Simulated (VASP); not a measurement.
# VO2 in VASP: further runs

VO2 is run at these levels: PBE+U; tasks: relaxation of shape and atoms at fixed volume.

Program: VASP 6.6.1. These are calculated values, not measurements. Logs are shortened: lines on timing, memory, paths and dates and some standing lists are left out, and cuts for length are marked.

### Step 1. The cell of the first run

The typed cell holds 6 atoms: a = 4.526 Å, b = 3.056 Å, c = 4.526 Å, α = 90.00°, β = 90.00°, γ = 90.00°.

### Step 2. Relaxation of shape and atoms at fixed volume, PBE+U, collinear spin, ferromagnetic start (10.43 Å³/atom)

The input, INCAR:

```
ALGO     = Normal         # electronic algorithm
EDIFF    = 1E-7           # SCF threshold, eV
EDIFFG   = -0.01          # ionic threshold
ENCUT    = 600            # plane-wave cutoff, eV
GGA      = PE             # functional
GGA_COMPAT= False        
IBRION   = 2              # ionic algorithm
ISIF     = 4              # what is computed and relaxed
ISMEAR   = 0              # smearing method
ISPIN    = 2              # spin polarisation
KPAR     = 4            
LASPH    = True           # aspherical terms in the spheres
LCHARG   = False          # write CHGCAR
LDAU     = True           # DFT+U
LDAUJ    = 0 0          
LDAUL    = 2 -1           # shell
LDAUPRINT= 1            
LDAUTYPE = 2            
LDAUU    = 3.25 0         # U, eV
LMAXMIX  = 4              # l up to which the mixer works
LORBIT   = 11             # projections on sites
LREAL    = False          # projectors in reciprocal space
LWAVE    = False          # write WAVECAR
MAGMOM   = 0.95 0.95 0 0 0 0 # initial moments
NELM     = 200            # most SCF steps
NELMIN   = 4            
NSW      = 50             # ionic steps
PREC     = Accurate       # precision mode
SIGMA    = 0.02           # smearing width, eV
```

The input, KPOINTS:

```
k-points
0
Gamma
  6 10 6
```

The input, POSCAR:

```
VO2
1.0
    4.5257610172      0.0000000000      0.0716132997
    0.0000000000      3.0555272459      0.0000000000
   -0.0715054880      0.0000000000      4.5257735837
V O
2 4
Direct
    0.0000000000      0.0000000000      0.0000000000
    0.5000000000      0.5000000000      0.5000000000
    0.7989779744      0.5000000000      0.2010270964
    0.2010220256      0.5000000000      0.7989729036
    0.7010194292      0.0000000000      0.7010258083
    0.2989805708      0.0000000000      0.2989741917
```

Potentials or basis: VASP PAW PBE potentials, release 64 (V_sv, O).

Launch:

```
$ cat potpaw_PBE.64/V_sv/POTCAR potpaw_PBE.64/O/POTCAR > POTCAR
$ mpirun -np 4 vasp_std > vasp.out
```

OUTCAR:

```text
EDIFF = 1E-7
   EDIFFG = -0.01
   ENCUT = 600
   GGA = PE
   IBRION = 2
   ISIF = 4
   ISMEAR = 0
   ISPIN = 2
   LASPH = True
   LORBIT = 11
   LREAL = False
   NELM = 200
   NELMIN = 4
   NSW = 50
   PREC = Accurate

 ion  position               nearest neighbor table
   1  0.000  0.000  0.000-   5 1.91   6 1.91   3 2.00   4 2.00   3 2.00   4 2.00
   2  0.500  0.500  0.500-   3 1.91   4 1.91   5 2.00   6 2.00   5 2.00   6 2.00
   3  0.799  0.500  0.201-   2 1.91   1 2.00   1 2.00
   4  0.201  0.500  0.799-   2 1.91   1 2.00   1 2.00
   5  0.701  0.000  0.701-   1 1.91   2 2.00   2 2.00
   6  0.299  0.000  0.299-   1 1.91   2 2.00   2 2.00

  LATTYP: Found a base centered orthorhombic cell.
 ALAT       =     6.4011251476
 B/A-ratio  =     1.0000238600
 C/A-ratio  =     0.4773422134

  Lattice vectors:

 A1 = (  -4.5257610172,   0.0000000000,  -0.0716132997)
 A2 = (  -0.0715054880,   0.0000000000,   4.5257735837)
 A3 = (   0.0000000000,   3.0555272459,   0.0000000000)

Analysis of symmetry for initial positions (statically):
=====================================================================
 Subroutine PRICEL returns:
 Original cell was already a primitive cell.

 Routine SETGRP: Setting up the symmetry group for a
 base centered orthorhombic supercell.

 Subroutine GETGRP returns: Found  8 space group operations
 (whereof  8 operations were pure point group operations)
 out of a pool of  8 trial point group operations.

The static configuration has the point symmetry D_2h.

Analysis of symmetry for dynamics (positions and initial velocities):
=====================================================================
 Subroutine PRICEL returns:
 Original cell was already a primitive cell.

 Routine SETGRP: Setting up the symmetry group for a
 base centered orthorhombic supercell.

 Subroutine GETGRP returns: Found  8 space group operations
 (whereof  8 operations were pure point group operations)
 out of a pool of  8 trial point group operations.

The dynamic configuration has the point symmetry D_2h.

Analysis of structural, dynamic, and magnetic symmetry:
=====================================================================
 Subroutine PRICEL returns:
 Original cell was already a primitive cell.

 Routine SETGRP: Setting up the symmetry group for a
 base centered orthorhombic supercell.

 Subroutine GETGRP returns: Found  8 space group operations
 (whereof  8 operations were pure point group operations)
 out of a pool of  8 trial point group operations.

The overall configuration has the point symmetry D_2h.

 Subroutine INISYM returns: Found  8 space group operations
 (whereof  8 operations are pure point group operations),
 and found     1 'primitive' translations

----------------------------------------------------------------------------------------

                                     Primitive cell

  volume of cell :      62.6007

  direct lattice vectors                    reciprocal lattice vectors
     4.525761017  0.000000000  0.071613300     0.220902088  0.000000000  0.003490168
     0.000000000  3.055527246  0.000000000     0.000000000  0.327275759  0.000000000
    -0.071505488  0.000000000  4.525773584    -0.003495431  0.000000000  0.220901474
[... 138 lines left out ...]

 Free energy of the ion-electron system (eV)
  ---------------------------------------------------
  ext. energy  EPLUGINS =         0.00000000
  ---------------------------------------------------
  free energy    TOTEN  =       -46.58896158 eV

  energy without entropy =      -46.58896158  energy(sigma->0) =      -46.58896158

------------------------ aborting loop because EDIFF is reached ----------------------------------------

  FORCE on cell =-STRESS in cart. coord.  units (eV):
  Direction    XX          YY          ZZ          XY          YZ          ZX
  --------------------------------------------------------------------------------------
  -------------------------------------------------------------------------------------
  Total       -1.2384054     -1.5631646     -1.2385572      0.0000000      0.0000000     -0.0023047
  in kB      -31.6952564    -40.0070127    -31.6991401      0.0000000      0.0000000     -0.0589846
  external PRESSURE =     -34.4671364 kB  Pullay stress =       0.0000000 kB
[... 61 lines left out ...]
  FREE ENERGIE OF THE ION-ELECTRON SYSTEM (eV)
  ---------------------------------------------------
  free  energy   TOTEN  =       -46.5897321583 eV

  energy  without entropy=      -46.5897321583  energy(sigma->0) =      -46.58973216

atom =   1  type =  1  l = 2

 onsite density matrix

spin component  1

  0.2154 -0.0692  0.0000  0.0000  0.0000
 -0.0692  0.2111  0.0000  0.0000  0.0000
  0.0000  0.0000  0.3131 -0.1162  0.2530
  0.0000  0.0000 -0.1162  0.5344 -0.2242
  0.0000  0.0000  0.2530 -0.2242  0.6236

spin component  2

  0.1860 -0.0759  0.0000  0.0000  0.0000
 -0.0759  0.1812  0.0000  0.0000  0.0000
  0.0000  0.0000  0.1271  0.0589  0.0035
  0.0000  0.0000  0.0589  0.2236  0.0957
  0.0000  0.0000  0.0035  0.0957  0.1229

 occupancies and eigenvectors

  o =  0.0530  v =  0.0000  0.0000  0.0000  0.0000  0.0000  0.0000  0.0000 -0.4025  0.5497 -0.7320      0.0000  0.0000  0.0000  0.0000  0.0000  0.0000  0.0000  0.0000  0.0000  0.0000
  o =  0.1076  v =  0.0000  0.0000  0.0000  0.0000  0.0000 -0.6958 -0.7182  0.0000  0.0000  0.0000      0.0000  0.0000  0.0000  0.0000  0.0000  0.0000  0.0000  0.0000  0.0000  0.0000
  o =  0.1230  v =  0.0000  0.0000  0.0000  0.0000  0.0000  0.0000  0.0000  0.8656 -0.0316 -0.4997      0.0000  0.0000  0.0000  0.0000  0.0000  0.0000  0.0000  0.0000  0.0000  0.0000
  o =  0.1440  v = -0.6958 -0.7182  0.0000  0.0000  0.0000  0.0000  0.0000  0.0000  0.0000  0.0000      0.0000  0.0000  0.0000  0.0000  0.0000  0.0000  0.0000  0.0000  0.0000  0.0000
  o =  0.1713  v =  0.0000  0.0000  0.8656 -0.0316 -0.4998  0.0000  0.0000  0.0000  0.0000  0.0000      0.0000  0.0000  0.0000  0.0000  0.0000  0.0000  0.0000  0.0000  0.0000  0.0000
  o =  0.2595  v =  0.0000  0.0000  0.0000  0.0000  0.0000 -0.7182  0.6958  0.0000  0.0000  0.0000      0.0000  0.0000  0.0000  0.0000  0.0000  0.0000  0.0000  0.0000  0.0000  0.0000
  o =  0.2825  v = -0.7182  0.6958  0.0000  0.0000  0.0000  0.0000  0.0000  0.0000  0.0000  0.0000      0.0000  0.0000  0.0000  0.0000  0.0000  0.0000  0.0000  0.0000  0.0000  0.0000
  o =  0.2977  v =  0.0000  0.0000  0.0000  0.0000  0.0000  0.0000  0.0000 -0.2979 -0.8348 -0.4631      0.0000  0.0000  0.0000  0.0000  0.0000  0.0000  0.0000  0.0000  0.0000  0.0000
  o =  0.3725  v =  0.0000  0.0000 -0.2934 -0.8408 -0.4550  0.0000  0.0000  0.0000  0.0000  0.0000      0.0000  0.0000  0.0000  0.0000  0.0000  0.0000  0.0000  0.0000  0.0000  0.0000
  o =  0.9273  v =  0.0000  0.0000 -0.4058  0.5405 -0.7370  0.0000  0.0000  0.0000  0.0000  0.0000      0.0000  0.0000  0.0000  0.0000  0.0000  0.0000  0.0000  0.0000  0.0000  0.0000

atom =   2  type =  1  l = 2

 onsite density matrix

spin component  1

  0.2111  0.0692  0.0000  0.0000  0.0000
  0.0692  0.2154  0.0000  0.0000  0.0000
  0.0000  0.0000  0.3269  0.1361  0.2609
  0.0000  0.0000  0.1361  0.5344  0.2127
  0.0000  0.0000  0.2609  0.2127  0.6098

spin component  2

  0.1811  0.0759  0.0000  0.0000  0.0000
  0.0759  0.1859  0.0000  0.0000  0.0000
  0.0000  0.0000  0.1210 -0.0534 -0.0001
  0.0000  0.0000 -0.0534  0.2235 -0.0989
  0.0000  0.0000 -0.0001 -0.0989  0.1291

 occupancies and eigenvectors

  o =  0.0530  v =  0.0000  0.0000  0.0000  0.0000  0.0000  0.0000  0.0000  0.4326  0.5497  0.7146      0.0000  0.0000  0.0000  0.0000  0.0000  0.0000  0.0000  0.0000  0.0000  0.0000
  o =  0.1076  v =  0.0000  0.0000  0.0000  0.0000  0.0000 -0.7182  0.6958  0.0000  0.0000  0.0000      0.0000  0.0000  0.0000  0.0000  0.0000  0.0000  0.0000  0.0000  0.0000  0.0000
  o =  0.1230  v =  0.0000  0.0000  0.0000  0.0000  0.0000  0.0000  0.0000  0.8656 -0.0316 -0.4997      0.0000  0.0000  0.0000  0.0000  0.0000  0.0000  0.0000  0.0000  0.0000  0.0000
  o =  0.1440  v = -0.7182  0.6958  0.0000  0.0000  0.0000  0.0000  0.0000  0.0000  0.0000  0.0000      0.0000  0.0000  0.0000  0.0000  0.0000  0.0000  0.0000  0.0000  0.0000  0.0000
  o =  0.1713  v =  0.0000  0.0000  0.8656 -0.0316 -0.4998  0.0000  0.0000  0.0000  0.0000  0.0000      0.0000  0.0000  0.0000  0.0000  0.0000  0.0000  0.0000  0.0000  0.0000  0.0000
  o =  0.2595  v =  0.0000  0.0000  0.0000  0.0000  0.0000  0.6958  0.7182  0.0000  0.0000  0.0000      0.0000  0.0000  0.0000  0.0000  0.0000  0.0000  0.0000  0.0000  0.0000  0.0000
  o =  0.2825  v =  0.6958  0.7182  0.0000  0.0000  0.0000  0.0000  0.0000  0.0000  0.0000  0.0000      0.0000  0.0000  0.0000  0.0000  0.0000  0.0000  0.0000  0.0000  0.0000  0.0000
  o =  0.2976  v =  0.0000  0.0000  0.0000  0.0000  0.0000  0.0000  0.0000  0.2521 -0.8348  0.4895      0.0000  0.0000  0.0000  0.0000  0.0000  0.0000  0.0000  0.0000  0.0000  0.0000
  o =  0.3725  v =  0.0000  0.0000  0.2474 -0.8407  0.4816  0.0000  0.0000  0.0000  0.0000  0.0000      0.0000  0.0000  0.0000  0.0000  0.0000  0.0000  0.0000  0.0000  0.0000  0.0000
  o =  0.9273  v =  0.0000  0.0000 -0.4354 -0.5405 -0.7199  0.0000  0.0000  0.0000  0.0000  0.0000      0.0000  0.0000  0.0000  0.0000  0.0000  0.0000  0.0000  0.0000  0.0000  0.0000

--------------------------------------- Ionic step        3  -------------------------------------------

 number of electron      49.9999984 magnetization       1.9999993

 Free energy of the ion-electron system (eV)
  ---------------------------------------------------
  ext. energy  EPLUGINS =         0.00000000
  ---------------------------------------------------
  free energy    TOTEN  =       -46.58981170 eV

  energy without entropy =      -46.58981170  energy(sigma->0) =      -46.58981170

 E-fermi :   4.8415     XC(G=0): -11.4669

 val. band max:        4.7020301910   @ k =   0.0000   0.0000   0.0000
 cond. band min:       5.6135572953   @ k =   0.5000   0.5000  -0.0000
 fundamental gap:      0.9115271043
 Fermi energy:         4.8415421229

 spin component 1

 k-point     1 :       0.0000    0.0000    0.0000
  band No.  band energies     occupation
      1     -60.9758      1.00000
      2     -60.9683      1.00000
      3     -34.9645      1.00000
      4     -34.9642      1.00000
      5     -34.6123      1.00000
      6     -34.5939      1.00000
[... 1660 lines left out ...]
  FREE ENERGIE OF THE ION-ELECTRON SYSTEM (eV)
  ---------------------------------------------------
  free  energy   TOTEN  =       -46.5898116974 eV

  energy  without entropy=      -46.5898116974  energy(sigma->0) =      -46.58981170

 reached required accuracy - stopping structural energy minimisation

 total charge

# of ion       s       p       d       tot
------------------------------------------
    1        2.273   6.306   2.709  11.288
    2        2.273   6.306   2.709  11.288
    3        1.564   3.479   0.000   5.043
    4        1.564   3.479   0.000   5.043
    5        1.564   3.479   0.000   5.043
    6        1.564   3.479   0.000   5.043
--------------------------------------------------
tot         10.804  26.527   5.417  42.749

 magnetization (x)

# of ion       s       p       d       tot
------------------------------------------
    1        0.014   0.012   1.054   1.081
    2        0.014   0.012   1.055   1.081
    3       -0.002  -0.052   0.000  -0.054
    4       -0.002  -0.052   0.000  -0.054
    5       -0.002  -0.052   0.000  -0.054
    6       -0.002  -0.052   0.000  -0.054
--------------------------------------------------
tot          0.021  -0.184   2.109   1.945
```

Run time: 3.5 min. Hardware: 4 MPI ranks of Intel Xeon Platinum 8259CL at 2.50GHz (Skylake/Cascade Lake), shared host; peak memory 0.38 GiB.

Results:

* Free energy: -46.5898 eV
* Energy gained by relaxing: 0.1 meV/atom
* Ionic steps: 3
* Pressure after relaxing: -3.4 GPa
* Band gap on the k mesh: 0.91 eV (least direct gap 1.15 eV)
* Net moment: 2.00 μB per cell
* Site moments: V +1.08; O -0.05 μB
* Valence electrons inside the program's atomic spheres: V 11.29; O 5.04

Forces in eV/Å, atoms in the order of the input:
```
V    0.000  0.000  0.000
V    0.000  0.000  0.000
O   -0.002  0.000  0.002
O    0.002  0.000 -0.002
O    0.000  0.000  0.000
O    0.000  0.000  0.000
```

The path:
| step | energy change (eV) | largest force (eV/Å) | pressure (GPa) | volume (Å³) |
| --- | --- | --- | --- | --- |
| 1 | 0.0000 | 0.0568 | -3.45 | 62.60 |
| 2 | -0.0008 | 0.0169 | -3.40 | 62.60 |
| 3 | -0.0009 | 0.0024 | -3.38 | 62.60 |

Final structure:
```
V O
1.0
     4.53147    0.00000    0.07158
     0.00000    3.04784    0.00000
    -0.07172    0.00000    4.53148
V O
2 4
Direct
  0.00000 0.00000 0.00000
  0.50000 0.50000 0.50000
  0.79960 0.50000 0.20041
  0.20040 0.50000 0.79959
  0.70041 0.00000 0.70041
  0.29959 0.00000 0.29959
```

Eigenvalues of the final occupation matrices:
```csv
site,spin,trace,eigenvalues
site 1 d,1,1.90,0.14 0.17 0.28 0.37 0.93
site 1 d,2,0.84,0.05 0.11 0.12 0.26 0.30
site 2 d,1,1.90,0.14 0.17 0.28 0.37 0.93
site 2 d,2,0.84,0.05 0.11 0.12 0.26 0.30
```

A k mesh can miss the band edges. The state reached can hang on the start; a lower one may exist.

(Continued in part 2 of 2.)
